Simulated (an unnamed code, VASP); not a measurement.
## One calculation of SiO2, two programs

```xyz
3
Lattice="2.5990 0.0000 0.0000 -1.2995 2.2508 0.0000 0.0000 0.0000 28.1291" Properties=species:S:1:pos:R:3 pbc="T T T"
Si    0.0000    1.5005    9.0000
O     1.2995    0.7503   10.0700
O     1.2995    0.7503    7.9300
```

Alike in both runs: task single point; functional r2SCANh; k mesh 9 × 9 × 1; no spin polarisation.

|  | VASP | unnamed code |
| --- | --- | --- |
| version | VASP 6.6.1 | unnamed code |
| potentials or method | VASP PAW PBE potentials, release 64 (Si, O) | plane waves, PAW |
| plane-wave cutoff (eV) | 520 | 500 |
| occupations | gaussian, width 0.01 eV | fixed |
| valence electrons in the cell | 16 | 16 |

VASP gave:

| Property | Result |
| --- | --- |
| gap on the k mesh at the Fermi level (eV) | 5.15 |
| rms of the force components (eV/Å) | 0.119 |

Task: Which values does the unnamed code return?

Result: gap on the k mesh at the Fermi level (eV): 5.20; rms of the force components (eV/Å): 0.142.

VASP's potentials were made for PBE, not for r2SCANh. Atom by atom the forces differ by 0.023 eV/Å (rms over components). The unnamed code's warnings: stress exchange threshold loose, stress scf threshold loose, xc potential rough in thin density.

How long it took:

- unnamed code: 23 s of wall time on 1 NVIDIA H100 GPU, with 2 threads of an AMD EPYC 7R13 (Zen 3).

Each run was timed once on a host shared with other jobs, which can slow it. A time includes anything else that the run computed. The unnamed code was a development build. These times show the scale of the cost.
